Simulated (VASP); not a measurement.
Set up this calculation in VASP 6.6.1, as the native input.

- Task: relaxation of cell and atoms
- Functional: PBEsol
- Potentials or basis: VASP PAW PBE potentials, release 64 (Hg, S)
- Cutoff: 500 eV
- k mesh: 9 × 9 × 4
- Occupations: gaussian, width 0.03 eV
- Spin: no spin polarisation
- Target pressure: 5 GPa
- Dipole correction: no
- Further INCAR settings: ALGO = Normal; EDIFF = 1e-07; IBRION = 2; EDIFFG = -0.005; NSW = 80; ISIF = 3

The structure of HgS lies in POSCAR:

```
HgS
1.0
    4.1450000000      0.0000000000      0.0000000000
   -2.0725000000      3.5896752987      0.0000000000
    0.0000000000      0.0000000000      9.4960000000
Hg S
3 3
Direct
    0.7198000000      0.0000000000      0.6666666667
    0.0000000000      0.7198000000      0.3333333333
    0.2802000000      0.2802000000      0.0000000000
    0.4889000000      0.0000000000      0.1666666667
    0.0000000000      0.4889000000      0.8333333333
    0.5111000000      0.5111000000      0.5000000000
```

One way to write it, as run:

INCAR

```
SYSTEM = HgS
  ALGO = Normal
  EDIFF = 1E-7
  EDIFFG = -0.005
  ENCUT = 500
  GGA = PS
  GGA_COMPAT = .FALSE.
  IBRION = 2
  ISIF = 3
  ISMEAR = 0
  LASPH = .TRUE.
  LCHARG = .FALSE.
  LREAL = .FALSE.
  LWAVE = .FALSE.
  NELM = 120
  NELMIN = 4
  NSW = 80
  PREC = Accurate
  PSTRESS = 50.0
  SIGMA = 0.03
```

KPOINTS

```
k-points
0
G
  9 9 4
  0 0 0
```

Potentials or basis: VASP PAW PBE potentials, release 64 (Hg, S).

Run with:

```sh
$ cat potpaw_PBE.64/Hg/POTCAR potpaw_PBE.64/S/POTCAR > POTCAR
$ mpirun -np 1 vasp_std > vasp.out
```

Results of the run:

The relaxed volume is 20.66 Å³/atom, the relaxed cell is a = 3.940 Å, b = 3.940 Å, c = 9.224 Å, α = 90.00°, β = 90.00°, γ = 120.00° and the space group after relaxing (to 0.05 Å) is P3_221 (No. 154). The energy change on relaxing (the enthalpy is what falls) is +30.2 meV/atom, the ionic steps are 18 and the pressure after relaxing is 5.0 GPa. The largest force after relaxing is 0.004 eV/Å and the band gap on the k mesh is 0.80 eV, indirect (least direct gap 0.90 eV).

Caveat: the cell is relaxed towards a set pressure, so the enthalpy falls and the energy may rise; the PAW data sets were made with another functional, which shifts forces and pressure a little; spin-orbit coupling is left out, which moves the levels of the heavy elements.

Run time: 35 min on 1 thread of Intel(R) Xeon(R) 6975P-C (Granite Rapids), on a shared host, peak memory 0.35 GiB.
